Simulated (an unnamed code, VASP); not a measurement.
# EuS in VASP and in the unnamed code

```xyz
2
Lattice="0.0000 2.9785 2.9785 2.9785 0.0000 2.9785 2.9785 2.9785 0.0000" Properties=species:S:1:pos:R:3 pbc="T T T"
Eu    0.0000    0.0000    0.0000
S     2.9785    2.9785    2.9785
```

Alike in both runs: task single point; functional PBE; k mesh 6 × 6 × 6; occupations gaussian, width 0.05 eV; collinear spin.

|  | VASP | unnamed code |
| --- | --- | --- |
| version | VASP 6.6.1 | unnamed code |
| potentials or method | VASP PAW PBE potentials, release 64 (Eu, S) | scalar-relativistic, plane waves, PAW |
| plane-wave cutoff (eV) | 600 | 420 |
| valence electrons in the cell | 23 | 23 |

```tsv
	VASP	unnamed code	unnamed code less VASP
gap on the k mesh at the Fermi level (eV)	none	none	-
pressure (GPa)	-2.8	-2.6	+0.22
net moment per atom (μB)	3.49	3.49	+0.001
size of the moment on the site where the two differ most (μB)	6.59	6.76	+0.170
```

Site moments also hang on the region over which each program counts them. A gap of «none» marks a metal or a gap that the smearing closes.

Neither program's run includes spin-orbit coupling.

Run times:

|  | VASP | unnamed code |
| --- | --- | --- |
| wall time | not given | 4.1 s |
| run on | 1 core | 2 threads |
| processor | Intel Xeon Platinum 8488C (Sapphire Rapids) | Intel Xeon at 2.7 GHz |
| launch command | `mpirun -np 1 vasp_std > vasp.out` | `dft run input.yaml --threads 2 --pin off --max-ram 5120MiB --backend cpu --events-out ev --progress --plain --runs-dir out` |

Each time is that of a single run on a host shared with other jobs, which can slow it. A run may also have computed things that aren't shown. The unnamed code was a development build.
